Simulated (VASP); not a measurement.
# GaN (F-43m) in VASP: a series of runs

Runs on GaN. Level: PBE+D3(BJ). Tasks: single point, relaxation of cell and atoms.

Program: VASP 6.6.1. These are calculated values, not measurements. Logs are shortened: lines on timing, memory, paths and dates and some standing lists are left out, and cuts for length are marked.

### 1 The cell of the first run

The structure is cubic, space group F-43m (No. 216). Conventional cell: a = 4.518 Å, b = 4.518 Å, c = 4.518 Å, α = 90.00°, β = 90.00°, γ = 90.00°. Within 2.6 Å of Ga (site symmetry -43m) lie 4 N at 1.96 Å. Within 2.6 Å of N (site symmetry -43m) lie 4 Ga at 1.96 Å.

### 2 Single point, PBE+D3(BJ)

INCAR

```
PREC = Accurate ; ENCUT = 600
EDIFF = 1E-6 ; ISMEAR = 0
SIGMA = 0.02 ; LREAL = False
LASPH = True ; NELM = 120
ALGO = Normal ; ISIF = 2
LWAVE = False ; LCHARG = True
GGA = PE ; IVDW = 12
LELF = True ; LVHAR = True
NBANDS = 16 ; GGA_COMPAT = False
```

KPOINTS

```
Automatic mesh
0
Gamma
  10 10 10
```

POSCAR

```
GaN
1.0
    0.0000000000      2.2591296981      2.2591296981
    2.2591296981      0.0000000000      2.2591296981
    2.2591296981      2.2591296981      0.0000000000
Ga N
1 1
Direct
    0.0000000000      0.0000000000      0.0000000000
    0.7500000000      0.7500000000      0.7500000000
```

Potentials or basis: VASP PAW PBE potentials, release 64 (Ga_d, N).

On the command line:

```
cat potpaw_PBE.64/Ga_d/POTCAR potpaw_PBE.64/N/POTCAR > POTCAR
mpirun -np 1 vasp_std > vasp.out
```

OUTCAR:

```text
PREC = Accurate
   ENCUT = 600
   EDIFF = 1E-6
   ISMEAR = 0
   LREAL = False
   LASPH = True
   NELM = 120
   ISIF = 2
   GGA = PE
   IVDW = 12
 IVDW          = 12

 ion  position               nearest neighbor table
   1  0.000  0.000  0.000-   2 1.96   2 1.96   2 1.96   2 1.96
   2  0.750  0.750  0.750-   1 1.96   1 1.96   1 1.96   1 1.96

  LATTYP: Found a face centered cubic cell.
 ALAT       =     4.5182593962

  Lattice vectors:

 A1 = (   0.0000000000,   2.2591296981,   2.2591296981)
 A2 = (   2.2591296981,   0.0000000000,   2.2591296981)
 A3 = (   2.2591296981,   2.2591296981,   0.0000000000)

Analysis of symmetry for initial positions (statically):
=====================================================================
 Subroutine PRICEL returns:
 Original cell was already a primitive cell.

 Routine SETGRP: Setting up the symmetry group for a
 face centered cubic supercell.

 Subroutine GETGRP returns: Found 24 space group operations
 (whereof 24 operations were pure point group operations)
 out of a pool of 48 trial point group operations.

The static configuration has the point symmetry T_d .

Analysis of symmetry for dynamics (positions and initial velocities):
=====================================================================
 Subroutine PRICEL returns:
 Original cell was already a primitive cell.

 Routine SETGRP: Setting up the symmetry group for a
 face centered cubic supercell.

 Subroutine GETGRP returns: Found 24 space group operations
 (whereof 24 operations were pure point group operations)
 out of a pool of 48 trial point group operations.

The dynamic configuration has the point symmetry T_d .

 Subroutine INISYM returns: Found 24 space group operations
 (whereof 24 operations are pure point group operations),
 and found     1 'primitive' translations

----------------------------------------------------------------------------------------

                                     Primitive cell

  volume of cell :      23.0597

  direct lattice vectors                    reciprocal lattice vectors
     0.000000000  2.259129698  2.259129698    -0.221324168  0.221324168  0.221324168
     2.259129698  0.000000000  2.259129698     0.221324168 -0.221324168  0.221324168
     2.259129698  2.259129698  0.000000000     0.221324168  0.221324168 -0.221324168

  length of vectors
     3.194891858  3.194891858  3.194891858     0.383344703  0.383344703  0.383344703

  position of ions in fractional coordinates (direct lattice)
     0.000000000  0.000000000  0.000000000
     0.750000000  0.750000000  0.750000000

  ion indices of the primitive-cell ions
   primitive index   ion index
                 1           1
                 2           2

----------------------------------------------------------------------------------------

 KPOINTS: Automatic mesh

Automatic generation of k-mesh.
 Grid dimensions read from file:
 generate k-points for:   10   10   10

 Generating k-lattice:

  Cartesian coordinates                     Fractional coordinates (reciprocal lattice)
    -0.022132417  0.022132417  0.022132417     0.100000000  0.000000000  0.000000000
     0.022132417 -0.022132417  0.022132417     0.000000000  0.100000000  0.000000000
     0.022132417  0.022132417 -0.022132417     0.000000000  0.000000000  0.100000000

  Length of vectors
     0.038334470  0.038334470  0.038334470

  Shift w.r.t. Gamma in fractional coordinates (k-lattice)
     0.000000000  0.000000000  0.000000000

 Subroutine IBZKPT returns following result:
 ===========================================

 Found     47 irreducible k-points:

 Following reciprocal coordinates:
            Coordinates               Weight
  0.000000  0.000000  0.000000      1.000000
  0.100000  0.000000  0.000000      8.000000
  0.200000  0.000000  0.000000      8.000000
  0.300000  0.000000  0.000000      8.000000
  0.400000  0.000000  0.000000      8.000000
  0.500000  0.000000  0.000000      4.000000
[... 16 lines left out ...]
  0.300000  0.300000  0.000000      6.000000
  0.400000  0.300000  0.000000     24.000000
 [... further k-points ...]
   k-points           NKPTS =     47   k-points in BZ     NKDIM =     47   number of bands    NBANDS=     16
   number of dos      NEDOS =    301   number of ions     NIONS =      2
   total plane-waves  NPLWV =  21952
   dimension x,y,z NGX =    28 NGY =   28 NGZ =   28
   dimension x,y,z NGXF=    56 NGYF=   56 NGZF=   56
   ions per type =               1   1
   NGX,Y,Z   is equivalent  to a cutoff of  14.57, 14.57, 14.57 a.u.
   NGXF,Y,Z  is equivalent  to a cutoff of  29.14, 29.14, 29.14 a.u.
 SYSTEM =  unknown system
   PREC   = accura    normal or accurate (medium, high low for compatibility)
   ISTART =      0    job   : 0-new  1-cont  2-samecut
   ICHARG =      2    charge: 1-file 2-atom 10-const
   ISPIN  =      1    spin polarized calculation?
   LNONCOLLINEAR =      F non collinear calculations
   LSORBIT =      F    spin-orbit coupling
   LASPH  =      T    aspherical Exc in radial PAW
   ENCUT  =  600.0 eV  44.10 Ry    6.64 a.u.   6.38  6.38  6.38*2*pi/ulx,y,z
   NELM   =    120;   NELMIN=  2; NELMDL= -5     # of ELM steps
   EDIFF  = 0.1E-05   stopping-criterion for ELM
   LREAL  =      F    real-space projection
[... 7 lines left out ...]
   TEBEG  =    0.0;   TEEND  =   0.0 temperature during run
   PSTRESS=    0.0 pullay stress
   NELECT =      18.0000    total number of electrons
   NUPDOWN=      -1.0000    fix difference up-down
   EMIN   =  10.00;   EMAX   =-10.00  energy-range for DOS
   EFERMI =   0.00;   METHOD = LEGACY
   ISMEAR =     0;   SIGMA  =   0.02  broadening in eV -4-tet -1-fermi 0-gaus
   EFERMI_NEDOS =   21; number of points for ismear=-14 and -15
   IALGO  =     38    algorithm
   IMIX   =      4    mixing-type and parameters
     AMIX     =   0.40;   BMIX     =  1.00
     AMIX_MAG =   1.60;   BMIX_MAG =  1.00
  volume/ion in A,a.u.               =      11.53        77.81
  Fermi-wavevector in a.u.,A,eV,Ry     =   1.507351  2.848481 30.913909  2.272108
  Thomas-Fermi vector in A             =   2.617949
   LORBIT       =      0    0 simple, 1 ext, 2 COOP (PROOUT), +10 PAW based schemes
   GGA     = PE    functional components
   LHFCALC =     F    Hartree Fock is set to
   AEXX    =    0.0000 exact exchange contribution
   IVDW    =    12    specifies the selected vdW correction
   LEPSILON=     F    determine dielectric tensor
   LRPA    =     F    only Hartree local field effects (RPA)
 non-spin polarized calculation
 Gauss-broadening in eV      SIGMA  =   0.02
  energy-cutoff  :      600.00
  volume of cell :       23.06
 maximum number of plane-waves:       785
 NGX is ok and might be reduce to    28

 number of electron      18.0000005 magnetization

 Free energy of the ion-electron system (eV)
  ---------------------------------------------------
  ext. energy  EPLUGINS =         0.00000000
  ---------------------------------------------------
  free energy    TOTEN  =       -12.14943258 eV

  energy without entropy =      -12.14943258  energy(sigma->0) =      -12.14943258

 E-fermi :   5.4078     XC(G=0): -11.6271

 val. band max:        5.2001122090   @ k =   0.0000   0.0000   0.0000
 cond. band min:       6.8762050410   @ k =   0.0000   0.0000   0.0000
 fundamental gap:      1.6760928320
 Fermi energy:         5.4077942377

 k-point     1 :       0.0000    0.0000    0.0000
  band No.  band energies     occupation
      1     -10.6705      2.00000
      2      -8.2361      2.00000
      3      -8.2361      2.00000
      4      -8.2361      2.00000
      5      -7.9239      2.00000
      6      -7.9239      2.00000
[... 8 lines left out ...]
     15      23.9989      0.00000
     16      23.9989      0.00000

 k-point     2 :       0.1000    0.0000    0.0000
  band No.  band energies     occupation
      1     -10.5622      2.00000
      2      -8.2228      2.00000
      3      -8.2228      2.00000
      4      -8.1967      2.00000
      5      -7.9252      2.00000
      6      -7.9252      2.00000
[... 8 lines left out ...]
     15      22.7033      0.00000
     16      22.7053      0.00000

 k-point     3 :       0.2000    0.0000    0.0000
  band No.  band energies     occupation
      1     -10.2906      2.00000
      2      -8.1920      2.00000
      3      -8.1920      2.00000
      4      -8.0321      2.00000
      5      -7.9239      2.00000
      6      -7.9239      2.00000
[... 8 lines left out ...]
     15      21.9385      0.00000
     16      21.9385      0.00000

 k-point     4 :       0.3000    0.0000    0.0000
  band No.  band energies     occupation
      1     -10.0047      2.00000
      2      -8.1645      2.00000
      3      -8.1645      2.00000
      4      -7.9107      2.00000
      5      -7.9106      2.00000
      6      -7.6349      2.00000
[... 8 lines left out ...]
     15      22.4103      0.00000
     16      22.4103      0.00000
[... 324 lines left out ...]
 k-point    22 :      -0.2000    0.2000    0.0000
  band No.  band energies     occupation
      1      -9.9172      2.00000
      2      -8.1484      2.00000
      3      -8.1344      2.00000
      4      -7.9454      2.00000
      5      -7.9345      2.00000
      6      -7.4615      2.00000
[... 8 lines left out ...]
     15      22.4989      0.00000
     16      25.6687      0.00000

 k-point    23 :       0.3000    0.3000    0.0000
  band No.  band energies     occupation
      1      -9.8341      2.00000
      2      -8.0893      2.00000
      3      -8.0506      2.00000
      4      -8.0506      2.00000
      5      -7.8747      2.00000
      6      -7.4448      2.00000
[... 8 lines left out ...]
     15      27.1638      0.00000
     16      27.5360      0.00000

 k-point    24 :       0.4000    0.3000    0.0000
  band No.  band energies     occupation
      1      -9.7231      2.00000
      2      -8.1079      2.00000
      3      -8.0170      2.00000
      4      -8.0166      2.00000
      5      -7.8648      2.00000
      6      -6.9924      2.00000
[... 8 lines left out ...]
     15      27.3882      0.00000
     16      27.5464      0.00000

 [... further k-points ...]

------------------------ aborting loop because EDIFF is reached ----------------------------------------

 Edisp (eV)   -0.50428

 E8    (eV) :    -0.2046

  FORCE on cell =-STRESS in cart. coord.  units (eV):
  Direction    XX          YY          ZZ          XY          YZ          ZX
  --------------------------------------------------------------------------------------
  -------------------------------------------------------------------------------------
  Total      -0.01511    -0.01511    -0.01511    -0.00000     0.00000     0.00000
  in kB      -1.04961    -1.04961    -1.04961    -0.00000     0.00000     0.00000
  external pressure =       -1.05 kB  Pullay stress =        0.00 kB

 VOLUME and BASIS-vectors are now :
 -----------------------------------------------------------------------------
  energy-cutoff  :      600.00
  volume of cell :       23.06
      direct lattice vectors                 reciprocal lattice vectors
     0.000000000  2.259129698  2.259129698    -0.221324168  0.221324168  0.221324168
     2.259129698  0.000000000  2.259129698     0.221324168 -0.221324168  0.221324168
     2.259129698  2.259129698  0.000000000     0.221324168  0.221324168 -0.221324168

 POSITION                                       TOTAL-FORCE (eV/Angst)
 -----------------------------------------------------------------------------------
      0.00000      0.00000      0.00000         0.000000     -0.000000     -0.000000
      3.38869      3.38869      3.38869        -0.000000      0.000000      0.000000
 -----------------------------------------------------------------------------------
    total drift:                               -0.000000     -0.000000     -0.000000

  FREE ENERGIE OF THE ION-ELECTRON SYSTEM (eV)
  ---------------------------------------------------
  free  energy   TOTEN  =       -12.6537115077 eV

  energy  without entropy=      -12.6537115077  energy(sigma->0) =      -12.65371151
```

Run time: 26 s. Hardware: 1 thread of Intel Xeon 8481C, shared host; peak memory 0.18 GiB.

What came out:

* Free energy: -12.6537 eV
* Pressure: -0.1 GPa
* Band gap on the k mesh: 1.68 eV
* Dispersion energy per atom: -0.252 eV

(Part 1 of 2 ends here.)
